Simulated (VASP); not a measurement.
Runs of VASP 6.6.1 on Hf. The structure is that of space group Im-3m (No. 229), or close to it. The cells are those of the table. This isn't the form of Hf at room conditions, which is hcp.

```tsv
level	cell	k mesh	cutoff (eV)	gap on the mesh (eV)	pressure (GPa)
PBE	a = 3.089 Å, angles 109.5°, 1 atom	8 × 8 × 8	500	none	-2.4
PBE	a = 3.126 Å, angles 109.5°, 1 atom	8 × 8 × 8	500	none	(a)
PBE	a = 3.069 Å, angles 109.5°, 1 atom	8 × 8 × 8	500	none	-0.4
r2SCAN	a = 3.069 Å, angles 109.5°, 1 atom	18 × 18 × 18	550	none	-1.0
```

Alike in all rows: task single point; potentials or basis VASP PAW PBE potentials, release 64 (Hf_pv); no spin polarisation; smearing gaussian 0.05 eV.

Question: Estimate the missing entries.

Answer: (a) -5.7.

Caveats: spin-orbit coupling is left out, which moves the levels of the heavy elements; the cell stands under tension (at least some runs); the PAW data sets were made with another functional, which shifts forces and pressure a little (at least some runs).

A k mesh can miss the band edges, and the runs leave out spin-orbit coupling on Hf.

A gap of «none» marks levels without a gap at the run's occupations.

Wall times: PBE single point (3 runs), 6.2 to 6.9 s each; r2SCAN single point, 1.8 min. They ran on one MPI rank of Intel Xeon Platinum 8259CL (Skylake/Cascade Lake). Launch command: `mpirun -np 1 vasp_std > vasp.out`. Each time covers all that its run computed. The hosts were shared with other jobs, which can slow a run.
